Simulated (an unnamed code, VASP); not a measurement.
Two plane-wave programs on HgC2S2N2

File INCAR:

```
ALGO = Normal
EDIFF = 1E-6
EDIFFG = -0.02
ENCUT = 600
GGA = PS
IBRION = 2
ISIF = 3
ISMEAR = 0
LASPH = T
LCHARG = F
LREAL = F
LWAVE = F
NELM = 80
NSW = 70
PREC = Accurate
SIGMA = 0.02
```

KPOINTS

```
k-points
0
Gamma
  6 6 4
```

The input POSCAR:

```
HgC2S2N2
1.0
    5.4416647892     -2.0028447655     -0.0291603838
    5.4416647892      2.0028447655     -0.0291603838
   -0.6266976189      0.0000000000      6.4137613688
Hg C S N
1 2 2 2
Direct
    0.0000000000      0.0000000000      0.0000000000
    0.2670591063      0.2670591063      0.2234310163
    0.7329408937      0.7329408937      0.7765689837
    0.1337483458      0.1337483458      0.3264127392
    0.8662516542      0.8662516542      0.6735872608
    0.3637958271      0.3637958271      0.1567943673
    0.6362041729      0.6362041729      0.8432056327
```

Input for the unnamed code:

```yaml
crystal:
  lattice:
    - [5.4416647892, -2.0028447655, -0.0291603838]
    - [5.4416647892, 2.0028447655, -0.0291603838]
    - [-0.6266976189, 0.0, 6.4137613688]
  atoms:
    - { symbol: Hg, position: [0.0, 0.0, 0.0] }
    - { symbol: C, position: [0.2670591063, 0.2670591063, 0.2234310163] }
    - { symbol: C, position: [0.7329408937, 0.7329408937, 0.7765689837] }
    - { symbol: S, position: [0.1337483458, 0.1337483458, 0.3264127392] }
    - { symbol: S, position: [0.8662516542, 0.8662516542, 0.6735872608] }
    - { symbol: "N", position: [0.3637958271, 0.3637958271, 0.1567943673] }
    - { symbol: "N", position: [0.6362041729, 0.6362041729, 0.8432056327] }
basis:
  ecutwfc: 420
kpoints:
  mp_grid: { grid: [6, 6, 4] }
hamiltonian:
  xc: pbesol
scf:
  occupations: { method: gaussian, width: 0.02 }
output:
  forces: true
  stress: true
  eigenvalues: true
relax:
  adjacent_minimum: "off"
  f_tol: 0.02
  max_steps: 50
  cell: { stress_tol: 0.03 }
```

Alike in both runs: task relaxation of cell and atoms; functional PBEsol; k mesh 6 × 6 × 4; occupations gaussian, width 0.02 eV; no spin polarisation.

|  | VASP | unnamed code |
| --- | --- | --- |
| version | VASP 6.6.1 | unnamed code |
| potentials or method | VASP PAW PBE potentials, release 64 (Hg, C, S, N) | scalar-relativistic, plane waves, PAW |
| plane-wave cutoff (eV) | 600 | 420 |
| valence electrons in the cell | 42 | 50 |

```tsv
	VASP	unnamed code	unnamed code less VASP
gap on the k mesh at the Fermi level, each at its own relaxed structure (eV)	2.23	2.25	+0.017
relaxed volume (Å³/atom)	19.97	20.54	+0.571
relaxed length of the cell vector where the two differ most in proportion (Å)	6.567	6.737	+0.1691
```

VASP's potentials were made for PBE, not for PBEsol. VASP's potentials hold 42 valence electrons a cell and the unnamed code's 50, so a difference there can come from the potentials and not from the codes.

Neither program's run includes spin-orbit coupling. Noted on VASP's run: the standard files for N, O and F lose accuracy on very short bonds.

Run times:

|  | unnamed code | VASP |
| --- | --- | --- |
| wall time | 107 s | not given |
| run on | 2 threads | 1 core |
| processor | Arm Neoverse V2 | AMD EPYC 9R45 (Zen 5) |
| launch command | `dft run input.yaml --threads 2 --pin off --max-ram 5120MiB --backend cpu --events-out ev --progress --plain --runs-dir out` | `mpirun -np 1 vasp_std > vasp.out` |

Each run was timed once on a host shared with other jobs, which can slow it. The unnamed code's time covers its whole relaxation, of 20 steps. The unnamed code was a development build.
